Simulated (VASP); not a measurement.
Input of a VASP 6.6.1 run:

The input INCAR:

```
  PREC = Accurate
  ENCUT = 750
  EDIFF = 1E-6
  ISMEAR = 0
  SIGMA = 0.01
  LREAL = False
  LASPH = True
  NELM = 120
  ALGO = Normal
  ISIF = 2
  LWAVE = False
  LCHARG = False
  GGA = PE
  NBANDS = 12
  GGA_COMPAT = False
```

KPOINTS

```
regular mesh
0
Gamma
  2 2 2
```

The input POSCAR:

```
LiF
1.0
    0.0000000000      2.0130000000      2.0130000000
    2.0130000000      0.0000000000      2.0130000000
    2.0130000000      2.0130000000      0.0000000000
Li F
1 1
Direct
    0.0000000000      0.0000000000      0.0000000000
    0.5250000000      0.5000000000      0.4850000000
```

Potentials or basis: VASP PAW PBE potentials, release 64 (Li_sv, F).

Launch:

```sh
$ cat potpaw_PBE.64/Li_sv/POTCAR potpaw_PBE.64/F/POTCAR > POTCAR
$ mpirun -np 1 vasp_std > vasp.out
```

Q: Estimate the band gap on the k mesh.

A: 8.93 eV.

Q: What does it give for the pressure?

A: 7.0 GPa.

Stress tensor (GPa, compression positive):
```
 6.97  0.00  0.01
 0.00  6.89 -0.01
 0.01 -0.01  7.22
```

Caveat: the k points lie up to 1.35 Å⁻¹ apart.

Timing: the PBE single point behind this (2 atoms in its input) took 3.3 s on one MPI rank of AMD EPYC 7R13 (Zen 3). The host was shared, so the time is rough.
